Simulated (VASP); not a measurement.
# LiAl32 (a cell with a defect) in VASP: single point with PBE+D3(BJ)

Aim: the single point of LiAl32 (a cell with a defect) with PBE+D3(BJ).

All numbers are computed with VASP 6.6.1; they aren't measurements. Logs are shortened: lines on timing, memory, paths and dates and some standing lists are left out, and cuts for length are marked.

### 1 The cell of the first run

The cell holds a defect, 33 atoms: a = 8.100 Å, b = 8.100 Å, c = 8.100 Å, α = 90.00°, β = 90.00°, γ = 90.00°.

### 2 Single point, PBE+D3(BJ)

The input, INCAR:

```
PREC = Accurate
ENCUT = 520
EDIFF = 1E-7
ISMEAR = 0
SIGMA = 0.15
LREAL = Auto
LASPH = T
NELM = 60
ALGO = Normal
ISIF = 2
LWAVE = F
LCHARG = T
GGA = PE
IVDW = 12
LELF = T
LVHAR = T
NBANDS = 72
```

The input, KPOINTS:

```
regular mesh
0
Gamma
  2 2 2
```

The input, POSCAR:

```
LiAl32
1.0
    8.1000000000      0.0000000000      0.0000000000
    0.0000000000      8.1000000000      0.0000000000
    0.0000000000      0.0000000000      8.1000000000
Al Li
32 1
Direct
    0.5703654321     -0.0270237037     -0.0001871605
    0.7528306173      0.2548124691      0.0000564198
    0.7606293827     -0.0021511111      0.2620065432
   -0.0021016049      0.0008029630      0.0000502469
    0.2230117284      0.3207585185     -0.0001840741
    0.5048787654      0.5029365432      0.0000565432
    0.7632096296      0.7334298765      0.0000645679
    0.2423855556     -0.0076771605      0.2787338272
    0.4915780247      0.2416269136      0.2426060494
    0.7460540741      0.4960859259      0.2547712346
    0.5073451852     -0.0044803704      0.5001292593
    0.7448477778      0.2506988889      0.5000197531
    0.7607306173     -0.0021393827      0.7379769136
   -0.0167538272      0.5132546914      0.0000645679
    0.2508479012      0.7480441975      0.0000506173
   -0.0036709877      0.2538724691      0.2540082716
    0.2478048148      0.5107191358      0.2620606173
    0.5038834568      0.7463259259      0.2540635802
   -0.0062571605      0.0006724691      0.5000885185
    0.2454777778      0.2573534568      0.5001295062
    0.5006607407      0.4948748148      0.5000197531
    0.7517092593      0.7438717284      0.5000239506
    0.2424954321     -0.0075679012      0.7218077778
    0.4915890123      0.2416375309      0.7576414815
    0.7460682716      0.4960997531      0.7453038272
   -0.0023775309      0.7476682716      0.2541653086
   -0.0061869136      0.5017318519      0.5000243210
    0.2506333333      0.7437929630      0.5000893827
   -0.0038182716      0.2539135802      0.7459980247
    0.2478170370      0.5108190123      0.7379250617
    0.5039248148      0.7461769136      0.7459412346
   -0.0023664198      0.7476788889      0.7459319753
    0.3089312346      0.0592790123      0.0004545679
```

Potentials or basis: VASP PAW PBE potentials, release 64 (Al, Li_sv).

Started as:

```bash
$ cat potpaw_PBE.64/Al/POTCAR potpaw_PBE.64/Li_sv/POTCAR > POTCAR
$ mpirun -np 1 vasp_std > vasp.out
```

OUTCAR:

```text
PREC = Accurate
   ENCUT = 520
   EDIFF = 1E-7
   ISMEAR = 0
   LREAL = Auto
   LASPH = T
   NELM = 60
   ISIF = 2
   GGA = PE
   IVDW = 12
 IVDW          = 12

 ion  position               nearest neighbor table
   1  0.570  0.973  1.000-  33 2.23   7 2.49  13 2.63   3 2.63   2 2.72  31 2.81  18 2.81  24 3.00
                             9 3.00  15 3.17
   2  0.753  0.255  0.000-   1 2.72  14 2.80   6 2.84  10 2.84  25 2.84  29 2.85  16 2.85   4 2.86
                            24 2.89   9 2.89   3 2.97  13 2.97
   3  0.761  0.998  0.262-   1 2.63  19 2.70  26 2.79  12 2.82  11 2.82  16 2.82  22 2.82   4 2.86
                            18 2.91   9 2.95   2 2.97   7 3.01
   4  0.998  0.001  0.000-  33 2.56   2 2.86   3 2.86  13 2.86   7 2.88  15 2.90  16 2.90  29 2.90
                            32 2.91  26 2.91  23 3.00   8 3.00   5 3.17
   5  0.223  0.321  1.000-  33 2.23  14 2.49  30 2.63  17 2.63   6 2.72  29 2.81  16 2.81  24 3.00
                             9 3.00   4 3.17
   6  0.505  0.503  0.000-   5 2.72   7 2.80   2 2.84  10 2.84  25 2.84  31 2.85  18 2.85  15 2.86
                            24 2.89   9 2.89  17 2.97  30 2.97
   7  0.763  0.733  0.000-   1 2.49  14 2.52  26 2.80  32 2.80   6 2.80  10 2.82  25 2.82   4 2.88
                            18 2.94  31 2.94   3 3.01  13 3.02
   8  0.242  0.992  0.279-  33 2.38  28 2.70  19 2.70  11 2.80  20 2.80  26 2.81   9 2.87  18 2.91
                            16 2.92  15 3.00   4 3.00
   9  0.492  0.242  0.243-  33 2.87   8 2.87  20 2.89  11 2.89   2 2.89   6 2.89  10 2.92  21 2.93
[... 34 lines left out ...]
                            28 2.86  10 2.88   4 2.91  15 2.91
  27  0.994  0.502  0.500-  22 2.77  26 2.82  32 2.82  30 2.82  17 2.82  10 2.82  25 2.82  29 2.83
                            16 2.83  20 2.84  28 2.86  12 2.86
  28  0.251  0.744  0.500-   8 2.70  30 2.70  17 2.70  23 2.70  32 2.86  21 2.86  26 2.86  27 2.86
                            31 2.86  18 2.86  11 2.91  19 2.94
  29  0.996  0.254  0.746-   5 2.81  13 2.82  25 2.82  27 2.83  20 2.84  12 2.85   2 2.85  19 2.86
                             4 2.90  30 2.91  23 2.92  14 2.94
  30  0.248  0.511  0.738-   5 2.63  28 2.70  32 2.79  21 2.82  20 2.82  31 2.82  27 2.82  15 2.86
                            29 2.91  24 2.95   6 2.97  14 3.02
  31  0.504  0.746  0.746-   1 2.81  30 2.82  25 2.82  22 2.83  11 2.84  21 2.85   6 2.85  28 2.86
                            15 2.90  13 2.91  23 2.92   7 2.94
  32  0.998  0.748  0.746-  30 2.79  13 2.79   7 2.80  14 2.80  23 2.81  22 2.82  27 2.82  19 2.86
                            28 2.86  25 2.88   4 2.91  15 2.91
  33  0.309  0.059  0.000-   5 2.23   1 2.23   8 2.38  23 2.38   4 2.56  15 2.56   9 2.87  24 2.87

  LATTYP: Found a simple cubic cell.
 ALAT       =     8.1000000000

  Lattice vectors:

 A1 = (   8.1000000000,   0.0000000000,   0.0000000000)
 A2 = (   0.0000000000,   8.1000000000,   0.0000000000)
 A3 = (   0.0000000000,   0.0000000000,   8.1000000000)

Analysis of symmetry for initial positions (statically):
[... 185 lines left out ...]
   ISMEAR =     0;   SIGMA  =   0.15  broadening in eV -4-tet -1-fermi 0-gaus
   EFERMI_NEDOS =   21; number of points for ismear=-14 and -15
   IALGO  =     38    algorithm
   IMIX   =      4    mixing-type and parameters
     AMIX     =   0.40;   BMIX     =  1.00
     AMIX_MAG =   1.60;   BMIX_MAG =  1.00
  volume/ion in A,a.u.               =      16.10       108.68
  Fermi-wavevector in a.u.,A,eV,Ry     =   0.934978  1.766853 11.894002  0.874184
  Thomas-Fermi vector in A             =   2.061839
   LORBIT       =      0    0 simple, 1 ext, 2 COOP (PROOUT), +10 PAW based schemes
   GGA     = PE    functional components
   LHFCALC =     F    Hartree Fock is set to
   AEXX    =    0.0000 exact exchange contribution
   IVDW    =    12    specifies the selected vdW correction
   LEPSILON=     F    determine dielectric tensor
   LRPA    =     F    only Hartree local field effects (RPA)
 non-spin polarized calculation
 Gauss-broadening in eV      SIGMA  =   0.15
  energy-cutoff  :      520.00
  volume of cell :      531.44
 maximum number of plane-waves:     14400
   NGX = 31   NGY = 31   NGZ = 31

 number of electron      98.9999998 magnetization

 Free energy of the ion-electron system (eV)
  ---------------------------------------------------
  ext. energy  EPLUGINS =         0.00000000
  ---------------------------------------------------
  free energy    TOTEN  =      -119.82718534 eV

  energy without entropy =     -119.66914670  energy(sigma->0) =     -119.74816602

 E-fermi :   7.6934     XC(G=0): -10.2136

 val. band max:        7.6795661043   @ k =   0.0000   0.0000   0.5000
 cond. band min:       7.7073708299   @ k =   0.5000   0.0000   0.0000
 fundamental gap:      0.0278047256
 Fermi energy:         7.6933653518

 k-point     1 :       0.0000    0.0000    0.0000
  band No.  band energies     occupation
      1     -38.0819      2.00000
      2      -3.1313      2.00000
      3      -1.0888      2.00000
      4      -1.0633      2.00000
      5      -0.8857      2.00000
      6      -0.8593      2.00000
[... 501 lines left out ...]
     60      11.0840      0.00000
     61      11.1644      0.00000
 [bands above 61 left out]

------------------------ aborting loop because EDIFF is reached ----------------------------------------

 Edisp (eV)  -11.22060

 E8    (eV) :    -5.0123

  FORCE on cell =-STRESS in cart. coord.  units (eV):
  Direction    XX          YY          ZZ          XY          YZ          ZX
  --------------------------------------------------------------------------------------
  -------------------------------------------------------------------------------------
  Total      -0.26466    -0.24367    -2.73643    -4.29141    -0.02069    -0.01971
  in kB      -0.79789    -0.73461    -8.24975   -12.93764    -0.06238    -0.05944
  external pressure =       -3.26 kB  Pullay stress =        0.00 kB

 VOLUME and BASIS-vectors are now :
 -----------------------------------------------------------------------------
  energy-cutoff  :      520.00
  volume of cell :      531.44
      direct lattice vectors                 reciprocal lattice vectors
     8.100000000  0.000000000  0.000000000     0.123456790  0.000000000  0.000000000
     0.000000000  8.100000000  0.000000000     0.000000000  0.123456790  0.000000000
     0.000000000  0.000000000  8.100000000     0.000000000  0.000000000  0.123456790

 POSITION                                       TOTAL-FORCE (eV/Angst)
 -----------------------------------------------------------------------------------
      4.61996      7.88111      8.09848         0.080492      0.156622      0.001700
      6.09793      2.06398      0.00046         0.049193      0.030649     -0.000708
      6.16110      8.08258      2.12225         0.010576      0.017817      0.008218
      8.08298      0.00650      0.00041        -0.066093     -0.009175      0.000336
      1.80640      2.59814      8.09851         0.156533      0.082017      0.002017
      4.08952      4.07379      0.00046         0.029925      0.048762     -0.000711
[... 25 lines left out ...]
      8.08083      6.05620      6.04205        -0.013319     -0.012908     -0.005231
      2.50234      0.48016      0.00368        -0.242296     -0.244394     -0.001769
 -----------------------------------------------------------------------------------
    total drift:                                0.005955      0.003033      0.002152

  FREE ENERGIE OF THE ION-ELECTRON SYSTEM (eV)
  ---------------------------------------------------
  free  energy   TOTEN  =      -131.0477804703 eV

  energy  without entropy=     -130.8897418253  energy(sigma->0) =     -130.96876115
```

stdout:

```text
POSCAR found type information on POSCAR AlLi
 POSCAR found :  2 types and      33 ions
 scaLAPACK will be used
 LDA part: xc-table for (Slater+PW92), standard interpolation
 POSCAR, INCAR and KPOINTS ok, starting setup
 FFT: planning ... GRIDC
 FFT: planning ... GRID_SOFT
 FFT: planning ... GRID
 WAVECAR not read
 entering main loop
```

Wall time 7.2 min (1 thread of AMD EPYC 7R13 (Zen 3), shared host); peak memory 0.53 GiB.

Results:

| Item | Value |
| --- | --- |
| Free energy | -131.0478 eV |
| Largest force | 0.344 eV/Å |
| Band gap on the k mesh | zero (an odd number of electrons rules out a gap without spin polarisation) |
| Dispersion energy per atom | -0.340 eV |

Forces in eV/Å, atoms in the order of the input:
```
Al   0.080  0.157  0.002
Al   0.049  0.031 -0.001
Al   0.011  0.018  0.008
Al  -0.066 -0.009  0.000
Al   0.157  0.082  0.002
Al   0.030  0.049 -0.001
Al  -0.046  0.029  0.000
Al  -0.031 -0.030  0.073
Al  -0.023 -0.022 -0.074
Al   0.006  0.006 -0.002
Al  -0.002  0.011  0.000
Al   0.013  0.004  0.000
Al   0.010  0.018 -0.008
Al   0.029 -0.045  0.000
Al  -0.009 -0.066  0.001
Al   0.034 -0.002 -0.018
Al   0.018  0.011  0.009
Al  -0.002  0.033 -0.018
Al  -0.016  0.007  0.000
Al   0.011 -0.003  0.000
Al   0.004  0.013  0.000
Al  -0.009  0.006  0.000
Al  -0.029 -0.030 -0.072
Al  -0.021 -0.021  0.074
Al   0.006  0.006  0.002
Al  -0.013 -0.013  0.005
Al   0.006 -0.009  0.000
Al   0.007 -0.016  0.000
Al   0.034 -0.001  0.019
Al   0.018  0.010 -0.009
Al  -0.002  0.035  0.018
Al  -0.013 -0.013 -0.005
Li  -0.242 -0.244 -0.002
```

Levels at points of the mesh, in eV from the Fermi level:
```csv
k point,band 46,band 47,band 48,band 49,band 50,band 51,band 52,band 53
"(0.00, 0.00, 0.00)",-0.37,0.15,0.16,0.49,0.53,0.55,0.69,0.94
"(0.50, 0.00, 0.00)",-0.25,-0.21,-0.20,-0.09,0.01,0.03,0.17,0.23
"(0.00, 0.50, 0.00)",-0.25,-0.21,-0.20,-0.09,0.01,0.03,0.16,0.24
"(0.00, 0.00, 0.50)",-0.20,-0.20,-0.13,-0.09,-0.01,0.07,0.22,0.29
"(0.50, 0.50, 0.00)",-0.30,-0.23,-0.15,0.16,0.88,0.92,1.00,1.11
"(0.00, 0.50, 0.50)",-0.28,-0.26,-0.17,-0.13,0.83,0.90,1.00,1.07
"(0.50, 0.00, 0.50)",-0.28,-0.26,-0.17,-0.13,0.83,0.90,1.00,1.07
"(0.50, 0.50, 0.50)",-0.53,-0.52,-0.50,-0.48,-0.44,-0.39,-0.39,-0.36
```

Caveat: the k points lie up to 0.39 Å⁻¹ apart, too coarse for converged energies and pressures of a metal; the cutoff is under 1.25 times the usual one of these potentials, so pressure, stress and relaxed cells hold a basis-set (Pulay) error.

The gap in the log of VASP goes by the Fermi energy; the results here count the filled bands.